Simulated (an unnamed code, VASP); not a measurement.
MoIr4 in VASP and in the unnamed code

INCAR

```
ALGO = Normal
EDIFF = 1E-6
EDIFFG = -0.04
ENCUT = 600
GGA = PE
IBRION = 2
ISIF = 3
ISMEAR = 0
LASPH = True
LCHARG = False
LREAL = False
LWAVE = False
NELM = 100
NSW = 90
PREC = Accurate
SIGMA = 0.1
```

The input KPOINTS:

```
k-points
0
Gamma
  4 4 4
```

Contents of POSCAR:

```
MoIr4
1.0
   -2.6738161000      2.6738161000      2.6738161000
    2.6738161000     -2.6738161000      2.6738161000
    2.6738161000      2.6738161000     -2.6738161000
Mo Ir
1 4
Direct
    0.0000000000      0.0000000000      0.0000000000
    0.0000000000      0.0000000000      0.5000000000
    0.0000000000      0.5000000000      0.0000000000
    0.5000000000      0.0000000000      0.0000000000
    0.5000000000      0.5000000000      0.5000000000
```

Input for the unnamed code:

```yaml
crystal:
  lattice:
    - [-2.6738161, 2.6738161, 2.6738161]
    - [2.6738161, -2.6738161, 2.6738161]
    - [2.6738161, 2.6738161, -2.6738161]
  atoms:
    - { symbol: Mo, position: [0.0, 0.0, 0.0] }
    - { symbol: Ir, position: [0.0, 0.0, 0.5] }
    - { symbol: Ir, position: [0.0, 0.5, 0.0] }
    - { symbol: Ir, position: [0.5, 0.0, 0.0] }
    - { symbol: Ir, position: [0.5, 0.5, 0.5] }
basis:
  ecutwfc: 420
kpoints:
  mp_grid: { grid: [4, 4, 4] }
hamiltonian:
  xc: pbe
scf:
  occupations: { method: gaussian, width: 0.1 }
  lower_state_search: "off"
output:
  forces: true
  stress: true
  eigenvalues: true
relax:
  adjacent_minimum: "off"
  f_tol: 0.04
  max_steps: 70
  cell: { stress_tol: 0.4 }
```

Change from the starting cell: species swapped into the CrGa4 type (Im-3m, No. 229).

Alike in both runs: task relaxation of cell and atoms; functional PBE; k mesh 4 × 4 × 4; occupations gaussian, width 0.1 eV; no spin polarisation.

```csv
,VASP,unnamed code
version,VASP 6.6.1,unnamed code
potentials or method,"VASP PAW PBE potentials, release 64 (Mo_sv, Ir)","scalar-relativistic, plane waves, PAW"
plane-wave cutoff (eV),600,420
valence electrons in the cell,50,82
```

The unnamed code gave:

```
gap on the k mesh at the Fermi level, each at its own relaxed structure (eV)  : none
relaxed volume (Å³/atom)                                                      : 18.41
relaxed length of the cell vector where the two differ most in proportion (Å) : 4.927
```

**Question.** What did VASP give for the same quantities?

**Answer.** gap on the k mesh at the Fermi level, each at its own relaxed structure (eV): none; relaxed volume (Å³/atom): 18.49; relaxed length of the cell vector where the two differ most in proportion (Å): 4.933.

A gap of «none» marks a metal or a gap that the smearing closes. VASP's potentials hold 50 valence electrons a cell and the unnamed code's 82, so a difference there can come from the potentials and not from the codes.

The k mesh is coarse, so the values compare programs but aren't converged. Neither program's run includes spin-orbit coupling. Noted on VASP's run: the volume moved by over 15 %.

Time and hardware:

- unnamed code: 17 s of wall time on 1 thread of an Intel Xeon at 2.5 GHz (Skylake/Cascade Lake), started by `dft run input.yaml --threads 1 --pin off --max-ram 2560MiB --backend cpu --events-out ev --progress --plain --runs-dir out`.

Each run was timed once on a host shared with other jobs, which can slow it. The unnamed code's time covers its whole relaxation, of 5 steps. The unnamed code was a development build.
